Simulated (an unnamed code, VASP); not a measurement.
**Li in VASP and in the unnamed code**

```
Li
1.0
    -1.75465    1.75465    1.75465
     1.75465   -1.75465    1.75465
     1.75465    1.75465   -1.75465
Li
1
Direct
  0.00000 0.00000 0.00000
```

Alike in both runs: functional PBE; k mesh 9 × 9 × 9; occupations fermi-dirac, width 0.05 eV; no spin polarisation.

|  | VASP | unnamed code |
| --- | --- | --- |
| version | VASP 6.6.1 | unnamed code |
| potentials or method | VASP PAW PBE potentials, release 64 (Li_sv) | unnamed-code PAW |
| plane-wave cutoff (eV) | 750 | 420 |
| valence electrons in the cell | 3 | 3 |
| task | single point | band structure |

|  | VASP | unnamed code | unnamed code less VASP |
| --- | --- | --- | --- |
| gap on the k mesh at the Fermi level (eV) | none | none | - |
| pressure (GPa) | -0.9 | -0.8 | +0.11 |

A gap of «none» marks a metal or a gap that the smearing closes.

Run times:

|  | VASP | unnamed code |
| --- | --- | --- |
| wall time | not given | 0.63 s |
| run on | 1 core | 2 threads |
| processor | Intel Xeon 8259CL | Arm Neoverse V1 |
| launch command | `mpirun -np 1 vasp_std > vasp.out` | `dft run input.yaml --threads 2 --pin off --max-ram 5632MiB --backend cpu --events-out ev --progress --plain --runs-dir out` |

Each run was timed once on a host shared with other jobs, which can slow it. A run may also have computed things that aren't shown. The unnamed code was a development build.
